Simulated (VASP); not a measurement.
# Hf in VASP: single point with PBE+D3(BJ)

Aim: the single point of Hf with PBE+D3(BJ).

Everything below comes from runs of VASP 6.6.1. Logs are shortened: lines on timing, memory, paths and dates and some standing lists are left out, and cuts for length are marked.

### 1 The cell of the first run

The cell holds a slab with vacuum, 12 atoms: a = 6.319 Å, b = 6.319 Å, c = 24.807 Å, α = 90.00°, β = 90.00°, γ = 120.00°.

### 2 Single point, PBE+D3(BJ)

INCAR reads:

```
SYSTEM = Hf
PREC     = Accurate       ! precision mode
ENCUT    = 400            ! plane-wave cutoff, eV
EDIFF    = 1E-6           ! SCF threshold, eV
ISMEAR   = 1              ! smearing method
SIGMA    = 0.1            ! smearing width, eV
LREAL    = .FALSE.        ! projectors in reciprocal space
LASPH    = .TRUE.         ! aspherical terms in the spheres
NELM     = 120            ! most SCF steps
ALGO     = Normal         ! electronic algorithm
ISIF     = 2              ! what is computed and relaxed
LWAVE    = .FALSE.        ! write WAVECAR
LCHARG   = .FALSE.        ! write CHGCAR
LDIPOL   = .TRUE.       
IDIPOL   = 3            
DIPOL    = 0.5 0.5 0.381
GGA      = PE             ! functional
IVDW     = 12             ! dispersion correction
NBANDS   = 72             ! bands
GGA_COMPAT= .FALSE.      
NELMDL   = -8
```

KPOINTS reads:

```
Automatic mesh
0
G
  6 6 1
  0 0 0
```

POSCAR reads:

```
Hf
1.0
    0.0000000287      6.3192971877      0.0000000000
   -5.4726719130     -3.1596485690      0.0000000000
    0.0000000000      0.0000000000     24.8067976071
Hf
12
Direct
    0.3333333333      0.1666666667      0.2821807196
    0.3333333333      0.6666666667      0.2821807196
    0.8333333333      0.1666666667      0.2821807196
    0.8333333333      0.6666666667      0.2821807196
    0.1666666667      0.3333333333      0.3795081150
    0.1731542279      0.8353245757      0.3778595888
    0.6621703478      0.3268457721      0.3778595888
    0.6646754243      0.8378296522      0.3778595888
    0.3267658897      0.1618075004      0.4837040020
    0.3381924996      0.6649583892      0.4837040020
    0.8350416108      0.1732341103      0.4837040020
    0.8333333333      0.6666666667      0.4751409431
```

Potentials or basis: VASP PAW PBE potentials, release 64 (Hf_pv).

Started as:

```console
$ cat potpaw_PBE.64/Hf_pv/POTCAR > POTCAR
$ mpirun -np 1 vasp_std > vasp.out
```

OUTCAR:

```text
SYSTEM = Hf
   PREC = Accurate
   ENCUT = 400
   EDIFF = 1E-6
   ISMEAR = 1
   LREAL = .FALSE.
   LASPH = .TRUE.
   NELM = 120
   ISIF = 2
   GGA = PE
   IVDW = 12
   NELMDL = -8
 IVDW          = 12

 ion  position               nearest neighbor table
   1  0.333  0.167  0.282-   7 2.98   6 2.99   5 3.03   3 3.16   3 3.16   4 3.16   4 3.16   2 3.16
                             2 3.16
   2  0.333  0.667  0.282-   6 2.98   8 2.99   5 3.03   4 3.16   4 3.16   3 3.16   3 3.16   1 3.16
                             1 3.16
   3  0.833  0.167  0.282-   8 2.98   7 2.99   5 3.03   1 3.16   1 3.16   2 3.16   2 3.16   4 3.16
                             4 3.16
   4  0.833  0.667  0.282-   8 3.02   6 3.02   7 3.02   2 3.16   2 3.16   1 3.16   1 3.16   3 3.16
                             3 3.16
   5  0.167  0.333  0.380-   1 3.03   3 3.03   2 3.03   7 3.15   8 3.15   6 3.15  11 3.16   9 3.16
                            10 3.16   6 3.17   8 3.17   7 3.17
   6  0.173  0.835  0.378-   2 2.98   1 2.99   4 3.02  12 3.05   8 3.10   7 3.10   5 3.15   5 3.17
                             9 3.18  10 3.20   8 3.22   7 3.22
   7  0.662  0.327  0.378-   1 2.98   3 2.99   4 3.02  12 3.05   6 3.10   8 3.10   5 3.15   5 3.17
                            11 3.18   9 3.20   6 3.22   8 3.22
   8  0.665  0.838  0.378-   3 2.98   2 2.99   4 3.02  12 3.05   6 3.10   7 3.10   5 3.15   5 3.17
                            10 3.18  11 3.20   6 3.22   7 3.22
   9  0.327  0.162  0.484-  12 3.13  11 3.14  10 3.14   5 3.16  11 3.18  10 3.18   6 3.18  12 3.20
                             7 3.20
  10  0.338  0.665  0.484-  12 3.13  11 3.14   9 3.14   5 3.16  11 3.18   9 3.18   8 3.18  12 3.20
                             6 3.20
  11  0.835  0.173  0.484-  12 3.13   9 3.14  10 3.14   5 3.16   9 3.18  10 3.18   7 3.18  12 3.20
                             8 3.20
  12  0.833  0.667  0.475-   8 3.05   6 3.05   7 3.05  10 3.13   9 3.13  11 3.13  11 3.20   9 3.20
                            10 3.20

  LATTYP: Found a hexagonal cell.
 ALAT       =     6.3192971877
 C/A-ratio  =     3.9255627438

  Lattice vectors:

 A1 = (   0.0000000287,   6.3192971877,   0.0000000000)
 A2 = (  -5.4726719130,  -3.1596485690,   0.0000000000)
 A3 = (   0.0000000000,   0.0000000000,  24.8067976071)

Analysis of symmetry for initial positions (statically):
=====================================================================
 Subroutine PRICEL returns:
 Original cell was already a primitive cell.

 Routine SETGRP: Setting up the symmetry group for a
 hexagonal supercell.

 Subroutine GETGRP returns: Found  3 space group operations
 (whereof  1 operations were pure point group operations)
 out of a pool of 24 trial point group operations.

The static configuration has the point symmetry C_1 .
 The point group associated with its full space group is C_3 .

Analysis of symmetry for dynamics (positions and initial velocities):
=====================================================================
 Subroutine PRICEL returns:
 Original cell was already a primitive cell.

 Routine SETGRP: Setting up the symmetry group for a
 hexagonal supercell.

 Subroutine GETGRP returns: Found  3 space group operations
 (whereof  1 operations were pure point group operations)
 out of a pool of 24 trial point group operations.

The dynamic configuration has the point symmetry C_1 .
 The point group associated with its full space group is C_3 .

 Subroutine INISYM returns: Found  3 space group operations
 (whereof  1 operations are pure point group operations),
 and found     1 'primitive' translations

----------------------------------------------------------------------------------------

                                     Primitive cell

  volume of cell :     857.9044

  direct lattice vectors                    reciprocal lattice vectors
     0.000000029  6.319297188  0.000000000    -0.091363050  0.158245446  0.000000000
    -5.472671913 -3.159648569  0.000000000    -0.182726101  0.000000001  0.000000000
     0.000000000  0.000000000 24.806797607     0.000000000  0.000000000  0.040311531

  length of vectors
     6.319297188  6.319297188 24.806797607     0.182726101  0.182726101  0.040311531

[... 42 lines left out ...]
     0.000000000  0.000000000  0.040311531     0.000000000  0.000000000  1.000000000

  Length of vectors
     0.030454350  0.030454350  0.040311531

  Shift w.r.t. Gamma in fractional coordinates (k-lattice)
     0.000000000  0.000000000  0.000000000

 Subroutine IBZKPT returns following result:
 ===========================================

 Found      8 irreducible k-points:

 Following reciprocal coordinates:
            Coordinates               Weight
  0.000000  0.000000  0.000000      1.000000
  0.166667 -0.000000  0.000000      6.000000
  0.333333 -0.000000  0.000000      6.000000
  0.500000  0.000000  0.000000      3.000000
  0.166667  0.166667  0.000000      6.000000
  0.333333  0.166667  0.000000      6.000000
 -0.333333  0.500000  0.000000      6.000000
  0.333333  0.333333  0.000000      2.000000
   k-points           NKPTS =      8   k-points in BZ     NKDIM =      8   number of bands    NBANDS=     72
   number of dos      NEDOS =    301   number of ions     NIONS =     12
   total plane-waves  NPLWV = 285768
   dimension x,y,z NGX =    42 NGY =   42 NGZ =  162
   dimension x,y,z NGXF=    84 NGYF=   84 NGZF=  324
   ions per type =              12
   NGX,Y,Z   is equivalent  to a cutoff of  11.05, 11.05, 10.86 a.u.
   NGXF,Y,Z  is equivalent  to a cutoff of  22.10, 22.10, 21.71 a.u.
 SYSTEM =  Hf
   PREC   = accura    normal or accurate (medium, high low for compatibility)
   ISTART =      0    job   : 0-new  1-cont  2-samecut
   ICHARG =      2    charge: 1-file 2-atom 10-const
   ISPIN  =      1    spin polarized calculation?
   LNONCOLLINEAR =      F non collinear calculations
   LSORBIT =      F    spin-orbit coupling
   LASPH  =      T    aspherical Exc in radial PAW
   ENCUT  =  400.0 eV  29.40 Ry    5.42 a.u.  10.31 10.31 40.45*2*pi/ulx,y,z
   NELM   =    120;   NELMIN=  2; NELMDL= -8     # of ELM steps
   EDIFF  = 0.1E-05   stopping-criterion for ELM
   LREAL  =      F    real-space projection
   EDIFFG = 0.1E-04   stopping-criterion for IOM
   NSW    =      0    number of steps for IOM
   IBRION =     -1    ionic relax: 0-MD 1-quasi-New 2-CG
   NFREE  =      0    steps in history (QN), initial steepest desc. (CG)
   ISIF   =      2    stress and relaxation
   ISYM   =      2    0-nonsym 1-usesym 2-fastsym
   POTIM  = 0.5000    time-step for ionic-motion
   TEBEG  =    0.0;   TEEND  =   0.0 temperature during run
   PSTRESS=    0.0 pullay stress
   NELECT =     120.0000    total number of electrons
   NUPDOWN=      -1.0000    fix difference up-down
   EMIN   =  10.00;   EMAX   =-10.00  energy-range for DOS
   EFERMI =   0.00;   METHOD = LEGACY
   ISMEAR =     1;   SIGMA  =   0.10  broadening in eV -4-tet -1-fermi 0-gaus
   EFERMI_NEDOS =   21; number of points for ismear=-14 and -15
   IALGO  =     38    algorithm
   IMIX   =      4    mixing-type and parameters
     AMIX     =   0.40;   BMIX     =  1.00
     AMIX_MAG =   1.60;   BMIX_MAG =  1.00
  volume/ion in A,a.u.               =      71.49       482.45
  Fermi-wavevector in a.u.,A,eV,Ry     =   0.849811  1.605910  9.825835  0.722179
  Thomas-Fermi vector in A             =   1.965690
   LORBIT       =      0    0 simple, 1 ext, 2 COOP (PROOUT), +10 PAW based schemes
   GGA     = PE    functional components
   LHFCALC =     F    Hartree Fock is set to
   AEXX    =    0.0000 exact exchange contribution
   IVDW    =    12    specifies the selected vdW correction
   LEPSILON=     F    determine dielectric tensor
   LRPA    =     F    only Hartree local field effects (RPA)
 non-spin polarized calculation
 Methfessel and Paxton  Order N= 1 SIGMA  =   0.10
  energy-cutoff  :      400.00
  volume of cell :      857.90
 maximum number of plane-waves:     15610
 NGX is ok and might be reduce to    42

 dipolmoment           0.000000      0.000000      0.006559 electrons x Angstroem

 number of electron     119.9999988 magnetization

 dipolmoment           0.000000      0.000000     -0.028678 electrons x Angstroem

 Free energy of the ion-electron system (eV)
  ---------------------------------------------------
  ext. energy  EPLUGINS =         0.00000000
  ---------------------------------------------------
  free energy    TOTEN  =      -111.15198051 eV

  energy without entropy =     -111.14734635  energy(sigma->0) =     -111.15043579

 E-fermi :  -1.2882     XC(G=0):  -4.3112

 val. band max:       -1.2972334762   @ k =   0.1667  -0.0000   0.0000
 cond. band min:      -1.2843424463   @ k =   0.1667   0.1667   0.0000
 fundamental gap:      0.0128910299
 Fermi energy:        -1.2882430374

 k-point     1 :       0.0000    0.0000    0.0000
  band No.  band energies     occupation
      1     -32.3436      2.00000
      2     -32.3071      2.00000
      3     -32.3071      2.00000
      4     -32.2903      2.00000
      5     -32.2606      2.00000
      6     -32.2606      2.00000
[... 589 lines left out ...]
     71      -0.2063     -0.00000
     72      -0.0918     -0.00000

------------------------ aborting loop because EDIFF is reached ----------------------------------------

 vacuum level on the upper side and lower side of the slab       (xc-potential included)        -0.228        -0.042

 Edisp (eV)   -3.61070

 E8    (eV) :    -2.0184

  FORCE on cell =-STRESS in cart. coord.  units (eV):
  Direction    XX          YY          ZZ          XY          YZ          ZX
  --------------------------------------------------------------------------------------
  -------------------------------------------------------------------------------------
  Total      -8.29182    -8.29182    -2.40342     0.00000    -0.00000     0.00000
  in kB     -15.48537   -15.48537    -4.48851     0.00000    -0.00000     0.00000
  external pressure =      -11.82 kB  Pullay stress =        0.00 kB

 VOLUME and BASIS-vectors are now :
 -----------------------------------------------------------------------------
  energy-cutoff  :      400.00
  volume of cell :      857.90
      direct lattice vectors                 reciprocal lattice vectors
     0.000000029  6.319297188  0.000000000    -0.091363050  0.158245446  0.000000000
    -5.472671913 -3.159648569  0.000000000    -0.182726101  0.000000001  0.000000000
     0.000000000  0.000000000 24.806797607     0.000000000  0.000000000  0.040311531

 POSITION                                       TOTAL-FORCE (eV/Angst)
 -----------------------------------------------------------------------------------
     -0.91211      1.57982      7.00000        -0.028853     -0.073720     -0.165144
     -3.64845      0.00000      7.00000         0.078270      0.011872     -0.165144
     -0.91211      4.73947      7.00000        -0.049416      0.061848     -0.165144
     -3.64845      3.15965      7.00000         0.000000      0.000000     -0.195335
     -1.82422      0.00000      9.41438         0.000000      0.000000      0.583443
     -4.57146     -1.54512      9.37349         0.120154     -0.181868      0.522471
     -1.78872      3.15173      9.37349        -0.217579     -0.013123      0.522471
     -4.58517      1.55303      9.37349         0.097425      0.194991      0.522471
     -0.88552      1.55368     11.99915        -0.068752      0.159822     -0.587068
     -3.63910      0.03610     11.99915        -0.104034     -0.139452     -0.587068
     -0.94805      4.72952     11.99915         0.172786     -0.020370     -0.587068
     -3.64845      3.15965     11.78673         0.000000      0.000000      0.301116
 -----------------------------------------------------------------------------------
    total drift:                               -0.000000      0.000000      0.000204

  FREE ENERGIE OF THE ION-ELECTRON SYSTEM (eV)
  ---------------------------------------------------
  free  energy   TOTEN  =      -114.7626824050 eV

  energy  without entropy=     -114.7580482365  energy(sigma->0) =     -114.76113768

 vacuum level on the upper side and lower side of the slab         2.702         2.877
```

Run time: 29 min. Hardware: 1 thread of Oxide Virtual Turin-like, shared host; peak memory 0.65 GiB.

Results:

| Quantity | Value |
| --- | --- |
| Free energy | -114.7627 eV |
| Largest force | 0.612 eV/Å |
| Band gap on the k mesh | zero (bands 60 and 61 overlap by 0.82 eV) |
| Dispersion energy per atom | -0.301 eV |

Forces on the atoms (eV/Å):
```
Hf  -0.029 -0.074 -0.165
Hf   0.078  0.012 -0.165
Hf  -0.049  0.062 -0.165
Hf   0.000  0.000 -0.195
Hf   0.000  0.000  0.583
Hf   0.120 -0.182  0.522
Hf  -0.218 -0.013  0.522
Hf   0.097  0.195  0.522
Hf  -0.069  0.160 -0.587
Hf  -0.104 -0.139 -0.587
Hf   0.173 -0.020 -0.587
Hf   0.000  0.000  0.301
```

Levels at points of the mesh, in eV from the Fermi level:
```csv
k point,band 57,band 58,band 59,band 60,band 61,band 62,band 63,band 64
"(0.00, 0.00, 0.00)",0.04,0.04,0.05,0.63,0.80,0.81,0.81,1.19
"(0.50, 0.00, 0.00)",-0.48,-0.44,-0.38,-0.36,-0.18,-0.08,0.02,0.04
```

Caveat: spin-orbit coupling is left out, which moves the levels of the heavy elements.
